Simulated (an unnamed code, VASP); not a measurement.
**Two plane-wave programs on TaC**

File INCAR:

```
SYSTEM = TaC
ALGO = Normal
EDIFF = 1E-6
ENCUT = 700
GGA = CA
GGA_COMPAT = .FALSE.
ISIF = 2
ISMEAR = 0
LASPH = .TRUE.
LCHARG = .TRUE.
LELF = .TRUE.
LREAL = .FALSE.
LVHAR = .TRUE.
LWAVE = .FALSE.
NBANDS = 16
NELM = 120
PREC = Accurate
SIGMA = 0.05
```

File KPOINTS:

```
k-points
0
G
  10 10 10
  0 0 0
```

File POSCAR:

```
TaC
1.0
    0.0000000000      2.1917258370      2.1917258370
    2.1917258370      0.0000000000      2.1917258370
    2.1917258370      2.1917258370      0.0000000000
Ta C
1 1
Direct
    0.0000000000      0.0000000000      0.0000000000
    0.5000000000      0.5000000000      0.5000000000
```

Input for the unnamed code:

```yaml
crystal:
  lattice:
    - [0.0, 2.191725837, 2.191725837]
    - [2.191725837, 0.0, 2.191725837]
    - [2.191725837, 2.191725837, 0.0]
  atoms:
    - { symbol: Ta, position: [0.0, 0.0, 0.0] }
    - { symbol: C, position: [0.5, 0.5, 0.5] }
basis:
  ecutwfc: 420
  ecutrho_ratio: 4
kpoints:
  mp_grid: { grid: [10, 10, 10] }
hamiltonian:
  xc: lda
scf:
  occupations: { method: gaussian, width: 0.05 }
output:
  forces: true
  stress: true
  eigenvalues: true
```

Alike in both runs: task single point; functional LDA; k mesh 10 × 10 × 10; occupations gaussian, width 0.05 eV; no spin polarisation.

```csv
,VASP,unnamed code
version,VASP 6.6.1,unnamed code
potentials or method,"VASP PAW LDA potentials, release 64 (Ta_sv_GW, C)","scalar-relativistic, plane waves, PAW"
plane-wave cutoff (eV),700,420
valence electrons in the cell,17,17
```

|  | VASP | unnamed code | unnamed code less VASP |
| --- | --- | --- | --- |
| gap on the k mesh at the Fermi level (eV) | none | none | - |
| pressure (GPa) | 8.8 | 7.6 | -1.15 |

LDA's correlation is that of Perdew and Zunger in VASP and of Perdew and Wang (1992) in the unnamed code. A gap of «none» marks a metal or a gap that the smearing closes.

Spin-orbit coupling is off throughout.

Run times:

|  | unnamed code | VASP |
| --- | --- | --- |
| wall time | 0.52 s | not given |
| run on | 4 threads | 1 core |
| processor | Arm Neoverse V1 | AMD EPYC 7R43 (Zen 3) |
| launch command | `dft run input.yaml --threads 4 --pin off --max-ram 8192MiB --backend cpu --events-out ev --progress --plain --runs-dir out` | `mpirun -np 1 vasp_std > vasp.out` |

Each time is that of a single run on a shared host, so it is rough. A time includes anything else that the run computed. The unnamed code was a development build. These times show the scale of the cost.
